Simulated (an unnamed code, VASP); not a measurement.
## LiGe2As3: VASP beside the unnamed code

```
Li Ge As
1.0
     3.68446    0.00000    0.00000
    -1.84223    3.19084    0.00000
     0.00000    0.00000   10.15663
Li Ge As
1 2 3
Cartesian
  0.0000 0.0000 0.0000
  0.0000 2.1272 3.3163
  1.8422 1.0636 6.8403
  1.8422 1.0636 1.8674
  0.0000 0.0000 5.0783
  0.0000 2.1272 8.2892
```

Alike in both runs: task relaxation of cell and atoms; functional PBE; k mesh 12 × 12 × 4; occupations gaussian, width 0.1 eV; no spin polarisation.

```csv
,VASP,unnamed code
version,VASP 6.6.1,unnamed code
potentials or method,"VASP PAW PBE potentials, release 64 (Li_sv, Ge_d, As)","scalar-relativistic, plane waves, PAW"
plane-wave cutoff (eV),600,420
valence electrons in the cell,46,76
```

```tsv
	VASP	unnamed code	unnamed code less VASP
gap on the k mesh at the Fermi level, each at its own relaxed structure (eV)	none	none	-
relaxed volume (Å³/atom)	19.99	19.99	+0.006
relaxed length of the cell vector where the two differ most in proportion (Å)	9.893	9.903	+0.0100
```

A gap of «none» marks a metal or a gap that the smearing closes. VASP's potentials hold 46 valence electrons a cell and the unnamed code's 76, so a difference there can come from the potentials and not from the codes.

Noted on VASP's run: the cutoff is under 1.25 times that of the potentials, so the pressure is a little rough.

How long it took:

|  | VASP | unnamed code |
| --- | --- | --- |
| wall time | not given | 151 s |
| run on | 1 core | 1 thread |
| processor | Intel Xeon 6975P-C (Granite Rapids) | Arm Neoverse V2 |
| launch command | `mpirun -np 1 vasp_std > vasp.out` | `dft run input.yaml --threads 1 --pin off --max-ram 2048MiB --backend cpu --events-out ev --progress --plain --runs-dir out` |

Each time is that of a single run on a host shared with other jobs, which can slow it. The unnamed code's time covers its whole relaxation, of 6 steps. The unnamed code was a development build.
